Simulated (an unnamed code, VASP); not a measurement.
## Two plane-wave programs on Li2O

Contents of INCAR:

```
  PREC = Accurate
  ENCUT = 750
  EDIFF = 1E-6
  ISMEAR = 0
  SIGMA = 0.01
  LREAL = False
  LASPH = True
  NELM = 120
  ALGO = Normal
  ISIF = 2
  LWAVE = False
  LCHARG = True
  GGA = PE
  LELF = True
  LVHAR = True
  NBANDS = 13
  GGA_COMPAT = False
```

File KPOINTS:

```
Automatic mesh
0
Gamma
  4 4 4
```

Contents of POSCAR:

```
Li2O
1.0
    0.0000000000      2.1836443700      2.1836443700
    2.1836443700      0.0000000000      2.1836443700
    2.1836443700      2.1836443700      0.0000000000
O Li
1 2
Direct
    0.0000000000      0.0000000000      0.0000000000
    0.2500000000      0.2500000000      0.2500000000
    0.7500000000      0.7500000000      0.7500000000
```

Input for the unnamed code:

```yaml
crystal:
  lattice:
    - [0.0, 2.18364437, 2.18364437]
    - [2.18364437, 0.0, 2.18364437]
    - [2.18364437, 2.18364437, 0.0]
  atoms:
    - { symbol: O, position: [0.0, 0.0, 0.0] }
    - { symbol: Li, position: [0.25, 0.25, 0.25] }
    - { symbol: Li, position: [0.75, 0.75, 0.75] }
basis:
  precision: f64
  xc_grid: 2
  ecutwfc: 700
  ecutrho_ratio: 4
kpoints:
  mp_grid: { grid: [4, 4, 4], shift: [0, 0, 0] }
hamiltonian:
  xc: pbe
  dispersion: none
  pseudopotentials:
    kind: paw
    paw:
      Li: "pseudopotentials/Li.paw"
      O: "pseudopotentials/O.paw"
magnetization:
  spin_polarized: false
scf:
  lower_state_search: "off"
  max_iter: 200
  occupations: { method: fixed }
  convergence: { dr2_threshold: "1e-10 eV" }
output:
  forces: true
  stress: true
  eigenvalues: true
```

Alike in both runs: task single point; functional PBE; k mesh 4 × 4 × 4; no spin polarisation.

|  | VASP | unnamed code |
| --- | --- | --- |
| version | VASP 6.6.1 | unnamed-code-dev |
| potentials or method | VASP PAW PBE potentials, release 64 (O, Li_sv), cutoff 750 eV | hard PAW set made for 700 eV |
| occupations | gaussian, width 0.01 eV | fixed |

The unnamed code gave:

```
gap on the k mesh at the Fermi level (eV) : 5.30
```

Task: Which values does VASP return?

Result: gap on the k mesh at the Fermi level (eV): 5.29.

The k mesh is coarse, so the values compare programs but aren't converged.
